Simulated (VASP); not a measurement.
# MgCdO (P4/mmm) in VASP: relaxation of cell and atoms with PBE

Aim: the relaxation of cell and atoms of MgCdO with PBE.

Everything below comes from runs of VASP 6.6.1. Logs are shortened: lines on timing, memory, paths and dates and some standing lists are left out, and cuts for length are marked.

**1. The cell of the first run**

The structure is tetragonal, space group P4/mmm (No. 123). Conventional cell: a = 3.172 Å, b = 3.172 Å, c = 6.704 Å, α = 90.00°, β = 90.00°, γ = 90.00°. Mg (site symmetry 4/mmm) has 4 Mg at 3.17 Å and 2 Cd at 3.35 Å and 8 O at 4.03 Å within 4.2 Å. Within 3.0 Å of Cd (site symmetry 4/mmm) lie 4 O at 2.24 Å. O (site symmetry 4/mmm) has 4 Cd at 2.24 Å within 3.0 Å.

The cell was generated, and may not be a known phase.

**2. Relaxation of cell and atoms, PBE**

INCAR

```
SYSTEM = MgCdO
ALGO = Normal
EDIFF = 1E-6
EDIFFG = -0.01
ENCUT = 600
GGA = PE
IBRION = 2
ISIF = 3
ISMEAR = 0
LASPH = .TRUE.
LCHARG = .FALSE.
LREAL = .FALSE.
LWAVE = .FALSE.
NELM = 80
NSW = 100
PREC = Accurate
SIGMA = 0.1
```

KPOINTS

```
k-points
0
G
  14 14 8
  0 0 0
```

POSCAR

```
MgCdO
1.0
    3.1721165802      0.0000000000      0.0000000000
    0.0000000000      3.1721165802      0.0000000000
    0.0000000000      0.0000000000      6.7039446044
Mg Cd O
1 1 1
Direct
    0.0000000000      0.0000000000      0.5000000000
    0.0000000000      0.0000000000      0.0000000000
    0.5000000000      0.5000000000      0.0000000000
```

Potentials or basis: VASP PAW PBE potentials, release 64 (Mg, Cd, O).

Started as:

```bash
$ cat potpaw_PBE.64/Mg/POTCAR potpaw_PBE.64/Cd/POTCAR potpaw_PBE.64/O/POTCAR > POTCAR
$ mpirun -np 1 vasp_std > vasp.out
```

OUTCAR:

```text
SYSTEM = MgCdO
   EDIFF = 1E-6
   EDIFFG = -0.01
   ENCUT = 600
   GGA = PE
   IBRION = 2
   ISIF = 3
   ISMEAR = 0
   LASPH = .TRUE.
   LREAL = .FALSE.
   NELM = 80
   NSW = 100
   PREC = Accurate

 ion  position               nearest neighbor table
   1  0.000  0.000  0.500-   2 3.35   2 3.35
   2  0.000  0.000  0.000-   3 2.24   3 2.24   3 2.24   3 2.24   1 3.35   1 3.35
   3  0.500  0.500  0.000-   2 2.24   2 2.24   2 2.24   2 2.24

  LATTYP: Found a simple tetragonal cell.
 ALAT       =     3.1721165802
 C/A-ratio  =     2.1133979269

  Lattice vectors:

 A1 = (   3.1721165802,   0.0000000000,   0.0000000000)
 A2 = (   0.0000000000,   3.1721165802,   0.0000000000)
 A3 = (   0.0000000000,   0.0000000000,   6.7039446044)

Analysis of symmetry for initial positions (statically):
=====================================================================
 Subroutine PRICEL returns:
 Original cell was already a primitive cell.

 Routine SETGRP: Setting up the symmetry group for a
 simple tetragonal supercell.

 Subroutine GETGRP returns: Found 16 space group operations
 (whereof 16 operations were pure point group operations)
 out of a pool of 16 trial point group operations.

The static configuration has the point symmetry D_4h.

Analysis of symmetry for dynamics (positions and initial velocities):
=====================================================================
 Subroutine PRICEL returns:
 Original cell was already a primitive cell.

 Routine SETGRP: Setting up the symmetry group for a
 simple tetragonal supercell.

 Subroutine GETGRP returns: Found 16 space group operations
 (whereof 16 operations were pure point group operations)
 out of a pool of 16 trial point group operations.

The dynamic configuration has the point symmetry D_4h.

 Subroutine INISYM returns: Found 16 space group operations
 (whereof 16 operations are pure point group operations),
 and found     1 'primitive' translations

----------------------------------------------------------------------------------------

                                     Primitive cell

  volume of cell :      67.4573

  direct lattice vectors                    reciprocal lattice vectors
     3.172116580  0.000000000  0.000000000     0.315246926  0.000000000  0.000000000
     0.000000000  3.172116580  0.000000000     0.000000000  0.315246926  0.000000000
     0.000000000  0.000000000  6.703944604     0.000000000  0.000000000  0.149165910

  length of vectors
     3.172116580  3.172116580  6.703944604     0.315246926  0.315246926  0.149165910

  position of ions in fractional coordinates (direct lattice)
     0.000000000  0.000000000  0.500000000
     0.000000000  0.000000000  0.000000000
     0.500000000  0.500000000  0.000000000

  ion indices of the primitive-cell ions
   primitive index   ion index
                 1           1
                 2           2
                 3           3

----------------------------------------------------------------------------------------

 KPOINTS: k-points

Automatic generation of k-mesh.
 Grid dimensions read from file:
 generate k-points for:   14   14    8

 Generating k-lattice:

  Cartesian coordinates                     Fractional coordinates (reciprocal lattice)
     0.022517638  0.000000000  0.000000000     0.071428571  0.000000000  0.000000000
     0.000000000  0.022517638  0.000000000     0.000000000  0.071428571  0.000000000
     0.000000000  0.000000000  0.018645739     0.000000000  0.000000000  0.125000000

  Length of vectors
     0.022517638  0.022517638  0.018645739

  Shift w.r.t. Gamma in fractional coordinates (k-lattice)
     0.000000000  0.000000000  0.000000000

 Subroutine IBZKPT returns following result:
 ===========================================

 Found    180 irreducible k-points:

 Following reciprocal coordinates:
            Coordinates               Weight
  0.000000  0.000000  0.000000      1.000000
  0.071429  0.000000  0.000000      4.000000
  0.142857  0.000000  0.000000      4.000000
  0.214286  0.000000  0.000000      4.000000
  0.285714  0.000000  0.000000      4.000000
  0.357143  0.000000  0.000000      4.000000
[... 16 lines left out ...]
  0.285714  0.214286  0.000000      8.000000
  0.357143  0.214286  0.000000      8.000000
 [... further k-points ...]
   k-points           NKPTS =    180   k-points in BZ     NKDIM =    180   number of bands    NBANDS=     14
   number of dos      NEDOS =    301   number of ions     NIONS =      3
   total plane-waves  NPLWV =  42336
   dimension x,y,z NGX =    28 NGY =   28 NGZ =   54
   dimension x,y,z NGXF=    56 NGYF=   56 NGZF=  108
   ions per type =               1   1   1
   NGX,Y,Z   is equivalent  to a cutoff of  14.67, 14.67, 13.39 a.u.
   NGXF,Y,Z  is equivalent  to a cutoff of  29.35, 29.35, 26.78 a.u.
 SYSTEM =  MgCdO
   PREC   = accura    normal or accurate (medium, high low for compatibility)
   ISTART =      0    job   : 0-new  1-cont  2-samecut
   ICHARG =      2    charge: 1-file 2-atom 10-const
   ISPIN  =      1    spin polarized calculation?
   LNONCOLLINEAR =      F non collinear calculations
   LSORBIT =      F    spin-orbit coupling
   LASPH  =      T    aspherical Exc in radial PAW
   ENCUT  =  600.0 eV  44.10 Ry    6.64 a.u.   6.34  6.34 13.39*2*pi/ulx,y,z
   NELM   =     80;   NELMIN=  2; NELMDL= -5     # of ELM steps
   EDIFF  = 0.1E-05   stopping-criterion for ELM
   LREAL  =      F    real-space projection
   EDIFFG = -.1E-01   stopping-criterion for IOM
   NSW    =    100    number of steps for IOM
   IBRION =      2    ionic relax: 0-MD 1-quasi-New 2-CG
   NFREE  =      1    steps in history (QN), initial steepest desc. (CG)
   ISIF   =      3    stress and relaxation
   ISYM   =      2    0-nonsym 1-usesym 2-fastsym
   POTIM  = 0.5000    time-step for ionic-motion
   TEBEG  =    0.0;   TEEND  =   0.0 temperature during run
   PSTRESS=    0.0 pullay stress
   NELECT =      20.0000    total number of electrons
   NUPDOWN=      -1.0000    fix difference up-down
   EMIN   =  10.00;   EMAX   =-10.00  energy-range for DOS
   EFERMI =   0.00;   METHOD = LEGACY
   ISMEAR =     0;   SIGMA  =   0.10  broadening in eV -4-tet -1-fermi 0-gaus
   EFERMI_NEDOS =   21; number of points for ismear=-14 and -15
   IALGO  =     38    algorithm
   IMIX   =      4    mixing-type and parameters
     AMIX     =   0.40;   BMIX     =  1.00
     AMIX_MAG =   1.60;   BMIX_MAG =  1.00
  volume/ion in A,a.u.               =      22.49       151.74
  Fermi-wavevector in a.u.,A,eV,Ry     =   1.091630  2.062881 16.213450  1.191655
  Thomas-Fermi vector in A             =   2.227879
   LORBIT       =      0    0 simple, 1 ext, 2 COOP (PROOUT), +10 PAW based schemes
   GGA     = PE    functional components
   LHFCALC =     F    Hartree Fock is set to
   AEXX    =    0.0000 exact exchange contribution
   IVDW    =     0    specifies the selected vdW correction
   LEPSILON=     F    determine dielectric tensor
   LRPA    =     F    only Hartree local field effects (RPA)
 conjugate gradient relaxation of ions
 non-spin polarized calculation
 Gauss-broadening in eV      SIGMA  =   0.10
  energy-cutoff  :      600.00
  volume of cell :       67.46
 maximum number of plane-waves:      2290
 NGX is ok and might be reduce to    28

--------------------------------------- Ionic step        1  -------------------------------------------

 number of electron      19.9999996 magnetization

 Free energy of the ion-electron system (eV)
  ---------------------------------------------------
  ext. energy  EPLUGINS =         0.00000000
  ---------------------------------------------------
  free energy    TOTEN  =        -8.03963122 eV

  energy without entropy =       -8.03600364  energy(sigma->0) =       -8.03781743

------------------------ aborting loop because EDIFF is reached ----------------------------------------

  FORCE on cell =-STRESS in cart. coord.  units (eV):
  Direction    XX          YY          ZZ          XY          YZ          ZX
  --------------------------------------------------------------------------------------
  -------------------------------------------------------------------------------------
  Total        0.2425839      0.2425839      0.1731271      0.0000000      0.0000000      0.0000000
  in kB        5.7616105      5.7616105      4.1119428      0.0000000      0.0000000      0.0000000
  external PRESSURE =       5.2117213 kB  Pullay stress =       0.0000000 kB
[... 207 lines left out ...]
  energy  without entropy=       -8.0383501742  energy(sigma->0) =       -8.03998381

--------------------------------------- Ionic step        7  -------------------------------------------

 number of electron      19.9999996 magnetization

 Free energy of the ion-electron system (eV)
  ---------------------------------------------------
  ext. energy  EPLUGINS =         0.00000000
  ---------------------------------------------------
  free energy    TOTEN  =        -8.04177319 eV

  energy without entropy =       -8.03840262  energy(sigma->0) =       -8.04008791

 E-fermi :   1.1620     XC(G=0):  -8.5621

 val. band max:        1.1579147364   @ k =   0.5000   0.1429   0.3750
 cond. band min:       1.1639751866   @ k =   0.5000   0.2857   0.5000
 fundamental gap:      0.0060604503
 Fermi energy:         1.1619978573

 k-point     1 :       0.0000    0.0000    0.0000
  band No.  band energies     occupation
      1     -16.8043      2.00000
      2      -7.2085      2.00000
      3      -6.8502      2.00000
      4      -6.6243      2.00000
      5      -6.6243      2.00000
      6      -6.3520      2.00000
      7      -3.2652      2.00000
      8      -2.5473      2.00000
      9      -1.5799      2.00000
     10      -1.5799      2.00000
     11       1.0752      1.78057
     12       1.9721      0.00000
     13       9.5134      0.00000
     14       9.6596      0.00000
[... 375 lines left out ...]
 k-point    24 :       0.3571    0.2143    0.0000
  band No.  band energies     occupation
      1     -16.3546      2.00000
      2      -7.3985      2.00000
      3      -7.0048      2.00000
      4      -6.8251      2.00000
      5      -6.7404      2.00000
      6      -6.5519      2.00000
      7      -3.2930      2.00000
      8      -1.4679      2.00000
      9      -1.0276      2.00000
     10      -0.3403      2.00000
     11       2.9182      0.00000
     12       3.2976      0.00000
     13       5.0455      0.00000
     14       7.5940      0.00000

 [... further k-points ...]

------------------------ aborting loop because EDIFF is reached ----------------------------------------

  FORCE on cell =-STRESS in cart. coord.  units (eV):
  Direction    XX          YY          ZZ          XY          YZ          ZX
  --------------------------------------------------------------------------------------
  -------------------------------------------------------------------------------------
  Total        0.0083830      0.0083830     -0.0126994      0.0000000      0.0000000     -0.0000000
  in kB        0.1942860      0.1942860     -0.2943224      0.0000000      0.0000000     -0.0000000
  external PRESSURE =       0.0314165 kB  Pullay stress =       0.0000000 kB
[... 18 lines left out ...]
  FREE ENERGIE OF THE ION-ELECTRON SYSTEM (eV)
  ---------------------------------------------------
  free  energy   TOTEN  =        -8.0417731889 eV

  energy  without entropy=       -8.0384026235  energy(sigma->0) =       -8.04008791

 reached required accuracy - stopping structural energy minimisation
```

Run time: 17 min. Hardware: 1 thread of Intel Xeon Platinum 8259CL at 2.50GHz (Skylake/Cascade Lake), shared host; peak memory 0.42 GiB.

Results:

* Free energy: -8.0418 eV
* Relaxed volume: 23.04 Å³/atom
* Relaxed cell: a = 3.178 Å, b = 3.178 Å, c = 6.845 Å, α = 90.00°, β = 90.00°, γ = 90.00°
* Space group after relaxing (to 0.1 Å): P4/mmm (No. 123)
* Energy gained by relaxing: 0.7 meV/atom
* Ionic steps: 7
* Pressure after relaxing: 0.0 GPa
* Band gap on the k mesh: zero (bands 10 and 11 overlap by 3.59 eV)

The path:
| step | energy change (eV) | largest force (eV/Å) | pressure (GPa) | volume (Å³) |
| --- | --- | --- | --- | --- |
| 1 | 0.0000 | 0.0000 | 0.52 | 67.46 |
| 2 | -0.0009 | 0.0000 | -0.08 | 68.17 |
| 3 | -0.0009 | 0.0000 | 0.03 | 68.03 |
| 4 | -0.0013 | 0.0000 | 0.03 | 68.18 |
| 5 | -0.0019 | 0.0000 | 0.02 | 68.60 |
| 6 | -0.0020 | 0.0000 | 0.02 | 69.46 |
| 7 | -0.0021 | 0.0000 | 0.00 | 69.13 |

Final structure:
```
Mg Cd O
1.0
     3.17787    0.00000    0.00000
     0.00000    3.17787    0.00000
     0.00000    0.00000    6.84537
Mg Cd O
1 1 1
Direct
  0.00000 0.00000 0.50000
  0.00000 0.00000 0.00000
  0.50000 0.50000 0.00000
```
